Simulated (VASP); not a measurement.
# C in VASP: notebook, part 2 of 2

VASP 6.6.1. The steps go on from the part before.

### 3 Single point, LDA

This run uses another cell than the first one.

INCAR

```
SYSTEM = C
PREC = Accurate
ENCUT = 520
EDIFF = 1E-6
ISMEAR = 0
SIGMA = 0.1
LREAL = .False.
LASPH = .True.
NELM = 120
ALGO = Normal
ISIF = 2
LWAVE = .False.
LCHARG = .True.
LDIPOL = .True.
IDIPOL = 3
DIPOL = 0.5 0.5 0.500
LELF = .True.
LVHAR = .True.
LVACPOTAV = .True.
NBANDS = 11
GGA_COMPAT = .False.
NELMDL = -8
```

KPOINTS

```
regular mesh
0
Gamma
  21 21 1
  0 0 0
```

POSCAR

```
C
1.0
    2.3890000000      0.0000000000      0.0000000000
   -1.1945000000      2.0689346896      0.0000000000
    0.0000000000      0.0000000000     28.0000000000
C
2
Direct
    0.3333333333      0.6666666667      0.5178571429
    0.6666666667      0.3333333333      0.4821428571
```

Potentials or basis: VASP PAW LDA potentials, release 64 (C).

Started as:

```sh
cat potpaw_LDA.64/C/POTCAR > POTCAR
mpirun -np 1 vasp_std > vasp.out
```

OUTCAR:

```text
SYSTEM = C
   PREC = Accurate
   ENCUT = 520
   EDIFF = 1E-6
   ISMEAR = 0
   LREAL = .False.
   LASPH = .True.
   NELM = 120
   ISIF = 2
   NELMDL = -8

 ion  position               nearest neighbor table
   1  0.333  0.667  0.518-   2 1.70   2 1.70   2 1.70
   2  0.667  0.333  0.482-   1 1.70   1 1.70   1 1.70

  LATTYP: Found a hexagonal cell.
 ALAT       =     2.3890000000
 C/A-ratio  =    11.7203850984

  Lattice vectors:

 A1 = (   2.3890000000,   0.0000000000,   0.0000000000)
 A2 = (  -1.1945000000,   2.0689346896,   0.0000000000)
 A3 = (   0.0000000000,   0.0000000000,  28.0000000000)

Analysis of symmetry for initial positions (statically):
=====================================================================
 Subroutine PRICEL returns:
 Original cell was already a primitive cell.

 Routine SETGRP: Setting up the symmetry group for a
 hexagonal supercell.

 Subroutine GETGRP returns: Found 12 space group operations
 (whereof 12 operations were pure point group operations)
 out of a pool of 24 trial point group operations.

The static configuration has the point symmetry D_3d.

Analysis of symmetry for dynamics (positions and initial velocities):
=====================================================================
 Subroutine PRICEL returns:
 Original cell was already a primitive cell.

 Routine SETGRP: Setting up the symmetry group for a
 hexagonal supercell.

 Subroutine GETGRP returns: Found 12 space group operations
 (whereof 12 operations were pure point group operations)
 out of a pool of 24 trial point group operations.

The dynamic configuration has the point symmetry D_3d.

 Subroutine INISYM returns: Found 12 space group operations
 (whereof 12 operations are pure point group operations),
 and found     1 'primitive' translations

----------------------------------------------------------------------------------------

                                     Primitive cell

  volume of cell :     138.3952

[... 120 lines left out ...]
 Gauss-broadening in eV      SIGMA  =   0.10
  energy-cutoff  :      520.00
  volume of cell :      138.40
 maximum number of plane-waves:      3807
 NGX is ok and might be reduce to    18

 number of electron       8.0000001 magnetization

 dipolmoment           0.000000      0.000000     -0.000000 electrons x Angstroem

 Free energy of the ion-electron system (eV)
  ---------------------------------------------------
  ext. energy  EPLUGINS =         0.00000000
  ---------------------------------------------------
  free energy    TOTEN  =       -12.96388707 eV

  energy without entropy =      -12.95620234  energy(sigma->0) =      -12.96004470

 E-fermi :  -5.3072     XC(G=0):  -1.9234

 val. band max:       -5.3230775941   @ k =   0.3333   0.0000   0.0000
 cond. band min:      -5.2724723592   @ k =   0.3810   0.1429   0.0000
 fundamental gap:      0.0506052349
 Fermi energy:        -5.3072313508

 k-point     1 :       0.0000    0.0000    0.0000
  band No.  band energies     occupation
      1     -22.7190      2.00000
      2     -12.6954      2.00000
      3      -6.4105      2.00000
      4      -2.4728      0.00000
      5      -2.4728      0.00000
      6       0.7716      0.00000
      7       1.1447      0.00000
      8       1.4616      0.00000
      9       1.6919      0.00000
     10       2.3355      0.00000
     11       2.7084      0.00000
[... 309 lines left out ...]
 k-point    24 :       0.1905    0.0952    0.0000
  band No.  band energies     occupation
      1     -20.9663      2.00000
      2     -11.0120      2.00000
      3      -7.7849      2.00000
      4      -5.4125      1.86336
      5      -5.0475      0.00024
      6       1.5996      0.00000
      7       2.9379      0.00000
      8       3.1005      0.00000
      9       3.3952      0.00000
     10       3.6877      0.00000
     11       3.9136      0.00000

 [... further k-points ...]

------------------------ aborting loop because EDIFF is reached ----------------------------------------

  FORCE on cell =-STRESS in cart. coord.  units (eV):
  Direction    XX          YY          ZZ          XY          YZ          ZX
  --------------------------------------------------------------------------------------
  -------------------------------------------------------------------------------------
  Total       -0.5177318     -0.5177318     -7.5692027     -0.0000000      0.0000000     -0.0000000
  in kB       -5.9936921     -5.9936921    -87.6273653     -0.0000000      0.0000000     -0.0000000
  external PRESSURE =     -33.2049165 kB  Pullay stress =       0.0000000 kB

 VOLUME and BASIS-vectors are now :
 -----------------------------------------------------------------------------
  energy-cutoff  :      520.00
  volume of cell :      138.40
      direct lattice vectors                 reciprocal lattice vectors
     2.389000000  0.000000000  0.000000000     0.418585182  0.241670268  0.000000000
    -1.194500000  2.068934690  0.000000000     0.000000000  0.483340535  0.000000000
     0.000000000  0.000000000 28.000000000     0.000000000  0.000000000  0.035714286

 POSITION                                       TOTAL-FORCE (eV/Angst)
 -----------------------------------------------------------------------------------
     -0.00000      1.37929     14.50000         0.000000     -0.000000     -7.557634
      1.19450      0.68964     13.50000        -0.000000      0.000000      7.557634
 -----------------------------------------------------------------------------------
    total drift:                                0.000000      0.000000      0.000000

  FREE ENERGIE OF THE ION-ELECTRON SYSTEM (eV)
  ---------------------------------------------------
  free  energy   TOTEN  =       -12.9638870662 eV

  energy  without entropy=      -12.9562023424  energy(sigma->0) =      -12.96004470

 vacuum level on the upper side and lower side of the slab         1.359         1.359
```

stdout:

```text
POSCAR found type information on POSCAR C
 POSCAR found :  1 types and       2 ions
 scaLAPACK will be used
 LDA part: xc-table for (Slater(with rela. corr.)+CA(PZ))
 , standard interpolation
 POSCAR, INCAR and KPOINTS ok, starting setup
 FFT: planning ... GRIDC
 FFT: planning ... GRID_SOFT
 FFT: planning ... GRID
 WAVECAR not read
 entering main loop
 -----------------------------------------------------------------------------
|                                                                             |
|           W    W    AA    RRRRR   N    N  II  N    N   GGGG   !!!           |
|           W    W   A  A   R    R  NN   N  II  NN   N  G    G  !!!           |
|           W    W  A    A  R    R  N N  N  II  N N  N  G       !!!           |
|           W WW W  AAAAAA  RRRRR   N  N N  II  N  N N  G  GGG   !            |
|           WW  WW  A    A  R   R   N   NN  II  N   NN  G    G                |
|           W    W  A    A  R    R  N    N  II  N    N   GGGG   !!!           |
|                                                                             |
|     Did not find any points to average over, which means that no vacuum     |
|     field-free region was found. Please increase the size of  your cell     |
|     in the dimension of the dipole correction to obtain accurate            |
|     workfunction values.                                                    |
|                                                                             |
 -----------------------------------------------------------------------------
```

Run time: 88 s. Hardware: 1 thread of Intel Xeon 8481C, shared host; peak memory 0.22 GiB.

What came out:

* Free energy: -12.9639 eV
* Largest force: 7.558 eV/Å
* Band gap on the k mesh: zero (bands 4 and 5 overlap by 3.38 eV)

Forces in eV/Å, atoms in the order of the input:
```
C    0.000  0.000 -7.558
C    0.000  0.000  7.558
```

Levels at points of the mesh, in eV from the Fermi level:
```csv
k point,band 1,band 2,band 3,band 4,band 5,band 6,band 7,band 8
"(0.00, 0.00, 0.00)",-17.41,-7.39,-1.10,2.83,2.83,6.08,6.45,6.77
```

### 4 Single point, LDA

This run uses another cell than the first one.

INCAR

```
  ALGO = Normal
  DIPOL = 0.5 0.5 0.500
  EDIFF = 1E-6
  ENCUT = 520
  GGA_COMPAT = F
  IDIPOL = 3
  ISIF = 2
  ISMEAR = 0
  LASPH = T
  LCHARG = F
  LDIPOL = T
  LREAL = F
  LWAVE = F
  NBANDS = 11
  NELM = 120
  NELMDL = -8
  PREC = Accurate
  SIGMA = 0.1
```

KPOINTS

```
k-points
0
Gamma
  21 21 1
```

POSCAR

```
C
1.0
    2.4520000000      0.0000000000      0.0000000000
   -1.2260000000      2.1234942901      0.0000000000
    0.0000000000      0.0000000000     28.0000000000
C
2
Direct
    0.3333333333      0.6666666667      0.5076607143
    0.6666666667      0.3333333333      0.4923392857
```

Started as:

```sh
cat potpaw_LDA.64/C/POTCAR > POTCAR
mpirun -np 1 vasp_std > vasp.out
```

It took 2.4 min on 1 thread of Intel Xeon 8481C, shared host; peak memory 0.22 GiB.

It converged, with:

```yaml
Free_energy: -18.5304 eV
Largest_force: 7.702 eV/Å
Band_gap_on_the_k_mesh: zero (filled and empty bands touch)
```

Forces on the atoms (eV/Å):
```
C    0.000  0.000 -7.702
C    0.000  0.000  7.702
```

Levels at points of the mesh, in eV from the Fermi level:
```csv
k point,band 1,band 2,band 3,band 4,band 5,band 6,band 7,band 8
"(0.00, 0.00, 0.00)",-18.61,-7.12,-1.20,-1.20,2.31,4.66,4.87,5.28
```

### 5 Single point, LDA

This run uses another cell than the first one.

INCAR

```
PREC = Accurate
ENCUT = 520
EDIFF = 1E-6
ISMEAR = 0
SIGMA = 0.1
LREAL = F
LASPH = T
NELM = 120
ALGO = Normal
ISIF = 2
LWAVE = F
LCHARG = F
LDIPOL = T
IDIPOL = 3
DIPOL = 0.5 0.5 0.500
GGA = CA
NBANDS = 11
GGA_COMPAT = F
NELMDL = -8
```

KPOINTS

```
Automatic mesh
0
Gamma
  21 21 1
```

POSCAR

```
C
1.0
    2.5770000000      0.0000000000      0.0000000000
   -1.2885000000      2.2317474656      0.0000000000
    0.0000000000      0.0000000000     28.0000000000
C
2
Direct
    0.3333333333      0.6666666667      0.5051071429
    0.6666666667      0.3333333333      0.4948928571
```

Potentials or basis: VASP PAW LDA potentials, release 64 (C).

Started as:

```sh
cat potpaw_LDA.64/C/POTCAR > POTCAR
mpirun -np 1 vasp_std > vasp.out
```

OUTCAR:

```text
PREC = Accurate
   ENCUT = 520
   EDIFF = 1E-6
   ISMEAR = 0
   LREAL = F
   LASPH = T
   NELM = 120
   ISIF = 2
   GGA = CA
   NELMDL = -8

 ion  position               nearest neighbor table
   1  0.333  0.667  0.505-   2 1.52   2 1.52   2 1.52
   2  0.667  0.333  0.495-   1 1.52   1 1.52   1 1.52

  LATTYP: Found a hexagonal cell.
 ALAT       =     2.5770000000
 C/A-ratio  =    10.8653473031

  Lattice vectors:

 A1 = (   2.5770000000,   0.0000000000,   0.0000000000)
 A2 = (  -1.2885000000,   2.2317474656,   0.0000000000)
 A3 = (   0.0000000000,   0.0000000000,  28.0000000000)

Analysis of symmetry for initial positions (statically):
=====================================================================
 Subroutine PRICEL returns:
 Original cell was already a primitive cell.

 Routine SETGRP: Setting up the symmetry group for a
 hexagonal supercell.

 Subroutine GETGRP returns: Found 12 space group operations
 (whereof 12 operations were pure point group operations)
 out of a pool of 24 trial point group operations.

The static configuration has the point symmetry D_3d.

Analysis of symmetry for dynamics (positions and initial velocities):
=====================================================================
 Subroutine PRICEL returns:
 Original cell was already a primitive cell.

 Routine SETGRP: Setting up the symmetry group for a
 hexagonal supercell.

 Subroutine GETGRP returns: Found 12 space group operations
 (whereof 12 operations were pure point group operations)
 out of a pool of 24 trial point group operations.

The dynamic configuration has the point symmetry D_3d.

 Subroutine INISYM returns: Found 12 space group operations
 (whereof 12 operations are pure point group operations),
 and found     1 'primitive' translations

----------------------------------------------------------------------------------------

                                     Primitive cell

  volume of cell :     161.0340

  direct lattice vectors                    reciprocal lattice vectors
[... 124 lines left out ...]
   NGX =  9   NGY =  9   NGZ =105

 number of electron       8.0000000 magnetization

 dipolmoment           0.000000      0.000000     -0.000000 electrons x Angstroem

 Free energy of the ion-electron system (eV)
  ---------------------------------------------------
  ext. energy  EPLUGINS =         0.00000000
  ---------------------------------------------------
  free energy    TOTEN  =       -19.12248043 eV

  energy without entropy =      -19.12196869  energy(sigma->0) =      -19.12222456

 E-fermi :  -4.0548     XC(G=0):  -1.6014

 val. band max:       -4.0547600922   @ k =   0.3333   0.3333   0.0000
 cond. band min:      -4.0547600884   @ k =   0.3333   0.3333   0.0000
 fundamental gap:      0.0000000039
 Fermi energy:        -4.0547600898

 k-point     1 :       0.0000    0.0000    0.0000
  band No.  band energies     occupation
      1     -21.9421      2.00000
      2     -10.5462      2.00000
      3      -6.3498      2.00000
      4      -6.3498      2.00000
      5      -0.6820      0.00000
      6       0.8317      0.00000
      7       1.0466      0.00000
      8       1.4381      0.00000
      9       1.5893      0.00000
     10       2.4522      0.00000
     11       2.5419      0.00000
[... 309 lines left out ...]
 k-point    24 :       0.1905    0.0952    0.0000
  band No.  band energies     occupation
      1     -20.5596      2.00000
      2     -10.3702      2.00000
      3      -8.9803      2.00000
      4      -8.5552      2.00000
      5       0.1813      0.00000
      6       2.6583      0.00000
      7       2.7181      0.00000
      8       3.0090      0.00000
      9       3.3370      0.00000
     10       3.6659      0.00000
     11       4.1471      0.00000

 [... further k-points ...]

------------------------ aborting loop because EDIFF is reached ----------------------------------------

 vacuum level on the upper side and lower side of the slab       (xc-potential included)        -0.009        -0.009

  FORCE on cell =-STRESS in cart. coord.  units (eV):
  Direction    XX          YY          ZZ          XY          YZ          ZX
  --------------------------------------------------------------------------------------
  -------------------------------------------------------------------------------------
  Total       -5.9916310     -5.9916310     -1.4237978      0.0000000      0.0000000     -0.0000000
  in kB      -59.6126104    -59.6126104    -14.1658095      0.0000000      0.0000000     -0.0000000
  external PRESSURE =     -44.4636767 kB  Pullay stress =       0.0000000 kB

 VOLUME and BASIS-vectors are now :
 -----------------------------------------------------------------------------
  energy-cutoff  :      520.00
  volume of cell :      161.03
      direct lattice vectors                 reciprocal lattice vectors
     2.577000000  0.000000000  0.000000000     0.388048118  0.224039685  0.000000000
    -1.288500000  2.231747466  0.000000000     0.000000000  0.448079371  0.000000000
     0.000000000  0.000000000 28.000000000     0.000000000  0.000000000  0.035714286

 POSITION                                       TOTAL-FORCE (eV/Angst)
 -----------------------------------------------------------------------------------
     -0.00000      1.48783     14.14300        -0.000000      0.000000     -4.939763
      1.28850      0.74392     13.85700         0.000000     -0.000000      4.939763
 -----------------------------------------------------------------------------------
    total drift:                                0.000000     -0.000000      0.000000

  FREE ENERGIE OF THE ION-ELECTRON SYSTEM (eV)
  ---------------------------------------------------
  free  energy   TOTEN  =       -19.1224804300 eV

  energy  without entropy=      -19.1219686934  energy(sigma->0) =      -19.12222456

 vacuum level on the upper side and lower side of the slab         1.042         1.042
```

Run time: 99 s. Hardware: 1 thread of Intel Xeon 8481C, shared host; peak memory 0.24 GiB.

What came out:

```
Free energy            : -19.1225 eV
Largest force          : 4.940 eV/Å
Band gap on the k mesh : zero (filled and empty bands touch)
```

Forces on the atoms (eV/Å):
```
C    0.000  0.000 -4.940
C    0.000  0.000  4.940
```

### 6 Summary

| cell | gap on the mesh (eV) | largest force (eV/Å) |
| --- | --- | --- |
| a = 2.640, b = 2.640, c = 28.000 Å, angles 90.0, 90.0, 120.0°, 2 atoms, atomic positions A | none | 7.01 |
| a = 2.389, b = 2.389, c = 28.000 Å, angles 90.0, 90.0, 120.0°, 2 atoms, atomic positions B | none | 7.56 |
| a = 2.452, b = 2.452, c = 28.000 Å, angles 90.0, 90.0, 120.0°, 2 atoms, atomic positions A | none | 7.70 |
| a = 2.577, b = 2.577, c = 28.000 Å, angles 90.0, 90.0, 120.0°, 2 atoms, atomic positions C | none | 4.94 |

Alike in all rows: task single point; level LDA; potentials or basis VASP PAW LDA potentials, release 64 (C); no spin polarisation; k mesh 21 × 21 × 1; cutoff (eV) 520; smearing gaussian 0.1 eV.

Total energies depend on the potentials used, so only differences within one code and one set of settings carry meaning.

The gap in the log of VASP goes by the Fermi energy; the results here count the filled bands.